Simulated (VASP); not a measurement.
# PbO (Pm-3m) in VASP: a series of runs

The runs below take PbO through single point, with LDA, PBE, HSE06.

All numbers are computed with VASP 6.6.1; they aren't measurements. Logs are shortened: lines on timing, memory, paths and dates and some standing lists are left out, and cuts for length are marked.

### Step 1. The cell of the first run

It takes space group Pm-3m (No. 221, cubic). The conventional cell has a = 3.179 Å, b = 3.179 Å, c = 3.179 Å, α = 90.00°, β = 90.00°, γ = 90.00°. Within 3.6 Å of Pb (site symmetry m-3m) lie 8 O at 2.75 Å and 6 Pb at 3.18 Å. O (site symmetry m-3m) has 8 Pb at 2.75 Å and 6 O at 3.18 Å within 3.6 Å.

### Step 2. Single point, LDA

The input, INCAR:

```
ALGO = Normal
EDIFF = 1E-6
ENCUT = 600
GGA = CA
GGA_COMPAT = F
ISIF = 2
ISMEAR = 0
LASPH = T
LCHARG = F
LREAL = F
LWAVE = F
NBANDS = 17
NELM = 120
PREC = Accurate
SIGMA = 0.01
```

The input, KPOINTS:

```
k-points
0
Gamma
  4 4 4
```

The input, POSCAR:

```
PbO
1.0
    3.1793716482      0.0000000000      0.0000000000
    0.0000000000      3.1793716482      0.0000000000
    0.0000000000      0.0000000000      3.1793716482
Pb O
1 1
Direct
    0.0000000000      0.0000000000      0.0000000000
    0.5000000000      0.5000000000      0.5000000000
```

Potentials or basis: VASP PAW LDA potentials, release 64 (Pb_d, O).

Command:

```sh
$ cat potpaw_LDA.64/Pb_d/POTCAR potpaw_LDA.64/O/POTCAR > POTCAR
$ mpirun -np 1 vasp_std > vasp.out
```

OUTCAR:

```text
EDIFF = 1E-6
   ENCUT = 600
   GGA = CA
   ISIF = 2
   ISMEAR = 0
   LASPH = T
   LREAL = F
   NELM = 120
   PREC = Accurate

 ion  position               nearest neighbor table
   1  0.000  0.000  0.000-   2 2.75   2 2.75   2 2.75   2 2.75   2 2.75   2 2.75   2 2.75   2 2.75

   2  0.500  0.500  0.500-   1 2.75   1 2.75   1 2.75   1 2.75   1 2.75   1 2.75   1 2.75   1 2.75

  LATTYP: Found a simple cubic cell.
 ALAT       =     3.1793716482

  Lattice vectors:

 A1 = (   3.1793716482,   0.0000000000,   0.0000000000)
 A2 = (   0.0000000000,   3.1793716482,   0.0000000000)
 A3 = (   0.0000000000,   0.0000000000,   3.1793716482)

Analysis of symmetry for initial positions (statically):
=====================================================================
 Subroutine PRICEL returns:
 Original cell was already a primitive cell.

 Routine SETGRP: Setting up the symmetry group for a
 simple cubic supercell.

 Subroutine GETGRP returns: Found 48 space group operations
 (whereof 48 operations were pure point group operations)
 out of a pool of 48 trial point group operations.

The static configuration has the point symmetry O_h .

Analysis of symmetry for dynamics (positions and initial velocities):
=====================================================================
 Subroutine PRICEL returns:
 Original cell was already a primitive cell.

 Routine SETGRP: Setting up the symmetry group for a
 simple cubic supercell.

 Subroutine GETGRP returns: Found 48 space group operations
 (whereof 48 operations were pure point group operations)
 out of a pool of 48 trial point group operations.

The dynamic configuration has the point symmetry O_h .

 Subroutine INISYM returns: Found 48 space group operations
 (whereof 48 operations are pure point group operations),
 and found     1 'primitive' translations

----------------------------------------------------------------------------------------

                                     Primitive cell

  volume of cell :      32.1384

  direct lattice vectors                    reciprocal lattice vectors
     3.179371648  0.000000000  0.000000000     0.314527558  0.000000000  0.000000000
     0.000000000  3.179371648  0.000000000     0.000000000  0.314527558  0.000000000
     0.000000000  0.000000000  3.179371648     0.000000000  0.000000000  0.314527558

  length of vectors
     3.179371648  3.179371648  3.179371648     0.314527558  0.314527558  0.314527558

  position of ions in fractional coordinates (direct lattice)
     0.000000000  0.000000000  0.000000000
     0.500000000  0.500000000  0.500000000

  ion indices of the primitive-cell ions
   primitive index   ion index
                 1           1
                 2           2

----------------------------------------------------------------------------------------

 KPOINTS: k-points

Automatic generation of k-mesh.
 Grid dimensions read from file:
 generate k-points for:    4    4    4

 Generating k-lattice:

  Cartesian coordinates                     Fractional coordinates (reciprocal lattice)
     0.078631889  0.000000000  0.000000000     0.250000000  0.000000000  0.000000000
     0.000000000  0.078631889  0.000000000     0.000000000  0.250000000  0.000000000
     0.000000000  0.000000000  0.078631889     0.000000000  0.000000000  0.250000000

  Length of vectors
     0.078631889  0.078631889  0.078631889

  Shift w.r.t. Gamma in fractional coordinates (k-lattice)
     0.000000000  0.000000000  0.000000000

 Subroutine IBZKPT returns following result:
 ===========================================

 Found     10 irreducible k-points:

 Following reciprocal coordinates:
            Coordinates               Weight
  0.000000  0.000000  0.000000      1.000000
  0.250000  0.000000  0.000000      6.000000
  0.500000  0.000000  0.000000      3.000000
  0.250000  0.250000  0.000000     12.000000
  0.500000  0.250000  0.000000     12.000000
  0.500000  0.500000  0.000000      3.000000
  0.250000  0.250000  0.250000      8.000000
  0.500000  0.250000  0.250000     12.000000
  0.500000  0.500000  0.250000      6.000000
  0.500000  0.500000  0.500000      1.000000
   k-points           NKPTS =     10   k-points in BZ     NKDIM =     10   number of bands    NBANDS=     17
   number of dos      NEDOS =    301   number of ions     NIONS =      2
   total plane-waves  NPLWV =  21952
   dimension x,y,z NGX =    28 NGY =   28 NGZ =   28
   dimension x,y,z NGXF=    56 NGYF=   56 NGZF=   56
   ions per type =               1   1
   NGX,Y,Z   is equivalent  to a cutoff of  14.64, 14.64, 14.64 a.u.
   NGXF,Y,Z  is equivalent  to a cutoff of  29.28, 29.28, 29.28 a.u.
 SYSTEM =  unknown system
   PREC   = accura    normal or accurate (medium, high low for compatibility)
   ISTART =      0    job   : 0-new  1-cont  2-samecut
   ICHARG =      2    charge: 1-file 2-atom 10-const
   ISPIN  =      1    spin polarized calculation?
   LNONCOLLINEAR =      F non collinear calculations
   LSORBIT =      F    spin-orbit coupling
   LASPH  =      T    aspherical Exc in radial PAW
   ENCUT  =  600.0 eV  44.10 Ry    6.64 a.u.   6.35  6.35  6.35*2*pi/ulx,y,z
   NELM   =    120;   NELMIN=  2; NELMDL= -5     # of ELM steps
   EDIFF  = 0.1E-05   stopping-criterion for ELM
   LREAL  =      F    real-space projection
   EDIFFG = 0.1E-04   stopping-criterion for IOM
   NSW    =      0    number of steps for IOM
   IBRION =     -1    ionic relax: 0-MD 1-quasi-New 2-CG
   NFREE  =      0    steps in history (QN), initial steepest desc. (CG)
   ISIF   =      2    stress and relaxation
   ISYM   =      2    0-nonsym 1-usesym 2-fastsym
   POTIM  = 0.5000    time-step for ionic-motion
   TEBEG  =    0.0;   TEEND  =   0.0 temperature during run
   PSTRESS=    0.0 pullay stress
   NELECT =      20.0000    total number of electrons
   NUPDOWN=      -1.0000    fix difference up-down
   EMIN   =  10.00;   EMAX   =-10.00  energy-range for DOS
   EFERMI =   0.00;   METHOD = LEGACY
   ISMEAR =     0;   SIGMA  =   0.01  broadening in eV -4-tet -1-fermi 0-gaus
   EFERMI_NEDOS =   21; number of points for ismear=-14 and -15
   IALGO  =     38    algorithm
   IMIX   =      4    mixing-type and parameters
     AMIX     =   0.40;   BMIX     =  1.00
     AMIX_MAG =   1.60;   BMIX_MAG =  1.00
  volume/ion in A,a.u.               =      16.07       108.44
  Fermi-wavevector in a.u.,A,eV,Ry     =   1.397688  2.641247 26.579408  1.953531
  Thomas-Fermi vector in A             =   2.520920
   LORBIT       =      0    0 simple, 1 ext, 2 COOP (PROOUT), +10 PAW based schemes
   GGA     = CA    functional components
   LHFCALC =     F    Hartree Fock is set to
   AEXX    =    0.0000 exact exchange contribution
   IVDW    =     0    specifies the selected vdW correction
   LEPSILON=     F    determine dielectric tensor
   LRPA    =     F    only Hartree local field effects (RPA)
 non-spin polarized calculation
 Gauss-broadening in eV      SIGMA  =   0.01
  energy-cutoff  :      600.00
  volume of cell :       32.14
 maximum number of plane-waves:      1108
 NGX is ok and might be reduce to    28

 number of electron      19.9999999 magnetization

 Free energy of the ion-electron system (eV)
  ---------------------------------------------------
  ext. energy  EPLUGINS =         0.00000000
  ---------------------------------------------------
  free energy    TOTEN  =       -11.25104748 eV

  energy without entropy =      -11.25104748  energy(sigma->0) =      -11.25104748

 E-fermi :   6.6804     XC(G=0): -11.7425

 val. band max:        6.5986433260   @ k =   0.2500   0.2500   0.0000
 cond. band min:       7.2648562098   @ k =   0.5000   0.0000   0.0000
 fundamental gap:      0.6662128838
 Fermi energy:         6.6804258552

 k-point     1 :       0.0000    0.0000    0.0000
  band No.  band energies     occupation
      1     -10.1024      2.00000
      2      -9.8300      2.00000
      3      -9.8300      2.00000
      4      -9.1180      2.00000
      5      -9.1180      2.00000
      6      -9.1180      2.00000
[... 9 lines left out ...]
     16      24.4229      0.00000
     17      25.6274      0.00000

 k-point     2 :       0.2500    0.0000    0.0000
  band No.  band energies     occupation
      1      -9.8113      2.00000
      2      -9.7471      2.00000
      3      -9.5695      2.00000
      4      -9.2182      2.00000
      5      -9.2182      2.00000
      6      -9.1096      2.00000
[... 9 lines left out ...]
     16      22.4168      0.00000
     17      25.0168      0.00000

 k-point     3 :       0.5000    0.0000    0.0000
  band No.  band energies     occupation
      1      -9.7925      2.00000
      2      -9.3698      2.00000
      3      -9.3157      2.00000
      4      -9.3157      2.00000
      5      -9.2808      2.00000
      6      -9.1012      2.00000
[... 9 lines left out ...]
     16      23.7761      0.00000
     17      23.9339      0.00000

 k-point     4 :       0.2500    0.2500    0.0000
  band No.  band energies     occupation
      1      -9.8734      2.00000
      2      -9.6925      2.00000
      3      -9.4288      2.00000
      4      -9.2105      2.00000
      5      -9.1977      2.00000
      6      -8.8446      2.00000
[... 9 lines left out ...]
     16      22.9893      0.00000
     17      24.0306      0.00000

 k-point     5 :       0.5000    0.2500    0.0000
  band No.  band energies     occupation
      1      -9.9892      2.00000
      2      -9.6498      2.00000
      3      -9.2963      2.00000
      4      -9.1972      2.00000
      5      -9.1900      2.00000
      6      -8.4525      2.00000
[... 9 lines left out ...]
     16      22.2122      0.00000
     17      24.2356      0.00000

 k-point     6 :       0.5000    0.5000    0.0000
  band No.  band energies     occupation
      1     -10.2544      2.00000
      2      -9.5742      2.00000
      3      -9.2769      2.00000
      4      -9.2769      2.00000
      5      -8.9579      2.00000
      6      -8.0080      2.00000
[... 9 lines left out ...]
     16      22.9954      0.00000
     17      23.3334      0.00000

 k-point     7 :       0.2500    0.2500    0.2500
  band No.  band energies     occupation
      1      -9.8786      2.00000
      2      -9.4175      2.00000
      3      -9.4175      2.00000
      4      -9.3149      2.00000
      5      -9.3149      2.00000
      6      -8.5617      2.00000
[... 9 lines left out ...]
     16      22.6930      0.00000
     17      24.9318      0.00000

 k-point     8 :       0.5000    0.2500    0.2500
  band No.  band energies     occupation
      1      -9.9376      2.00000
      2      -9.4365      2.00000
      3      -9.3976      2.00000
      4      -9.3103      2.00000
      5      -9.1334      2.00000
      6      -8.3249      2.00000
[... 9 lines left out ...]
     16      21.7408      0.00000
     17      25.7532      0.00000

 k-point     9 :       0.5000    0.5000    0.2500
  band No.  band energies     occupation
      1      -9.9781      2.00000
      2      -9.4211      2.00000
      3      -9.4211      2.00000
      4      -9.2644      2.00000
      5      -8.9523      2.00000
      6      -8.2563      2.00000
[... 9 lines left out ...]
     16      20.6341      0.00000
     17      27.4135      0.00000

 k-point    10 :       0.5000    0.5000    0.5000
  band No.  band energies     occupation
      1      -9.5585      2.00000
      2      -9.5585      2.00000
      3      -9.5585      2.00000
      4      -8.9466      2.00000
      5      -8.9466      2.00000
      6      -8.6493      2.00000
[... 9 lines left out ...]
     16      20.1674      0.00000
     17      25.7548      0.00000

------------------------ aborting loop because EDIFF is reached ----------------------------------------

  FORCE on cell =-STRESS in cart. coord.  units (eV):
  Direction    XX          YY          ZZ          XY          YZ          ZX
  --------------------------------------------------------------------------------------
  -------------------------------------------------------------------------------------
  Total       -1.1496298     -1.1496298     -1.1496298      0.0000000     -0.0000000      0.0000000
  in kB      -57.3118866    -57.3118866    -57.3118866      0.0000000     -0.0000000      0.0000000
  external PRESSURE =     -57.3118866 kB  Pullay stress =       0.0000000 kB

 VOLUME and BASIS-vectors are now :
 -----------------------------------------------------------------------------
  energy-cutoff  :      600.00
  volume of cell :       32.14
      direct lattice vectors                 reciprocal lattice vectors
     3.179371648  0.000000000  0.000000000     0.314527558  0.000000000  0.000000000
     0.000000000  3.179371648  0.000000000     0.000000000  0.314527558  0.000000000
     0.000000000  0.000000000  3.179371648     0.000000000  0.000000000  0.314527558

 POSITION                                       TOTAL-FORCE (eV/Angst)
 -----------------------------------------------------------------------------------
      0.00000      0.00000      0.00000         0.000000      0.000000      0.000000
      1.58969      1.58969      1.58969         0.000000      0.000000      0.000000
 -----------------------------------------------------------------------------------
    total drift:                               -0.000000      0.000000      0.000000

  FREE ENERGIE OF THE ION-ELECTRON SYSTEM (eV)
  ---------------------------------------------------
  free  energy   TOTEN  =       -11.2510474758 eV

  energy  without entropy=      -11.2510474758  energy(sigma->0) =      -11.25104748
```

Run time: 10 s. Hardware: 1 thread of Intel Xeon 8481C, shared host; peak memory 0.14 GiB.

What came out:

- Free energy: -11.2510 eV
- Pressure: -5.7 GPa
- Band gap on the k mesh: 0.67 eV (least direct gap 0.80 eV)

Levels at points of the mesh, in eV from the valence-band top:
```tsv
k point	band 8	band 9	band 10	band 11	band 12	band 13
(0.00, 0.00, 0.00)	-1.50	-1.50	-1.50	8.90	8.90	8.90
(0.50, 0.00, 0.00)	-0.68	-0.68	-0.13	0.67	8.09	8.09
(0.50, 0.50, 0.00)	-4.33	-4.33	-0.68	4.26	4.26	10.13
(0.50, 0.50, 0.50)	-1.94	-1.94	-1.94	0.97	0.97	0.97
```

Caveat: the k points lie up to 0.49 Å⁻¹ apart; the structure was generated, so it needn't be the stable form of PbO; spin-orbit coupling is left out, which moves the levels of the heavy elements. A k mesh can miss the band edges.

[end of part 1 of 3]
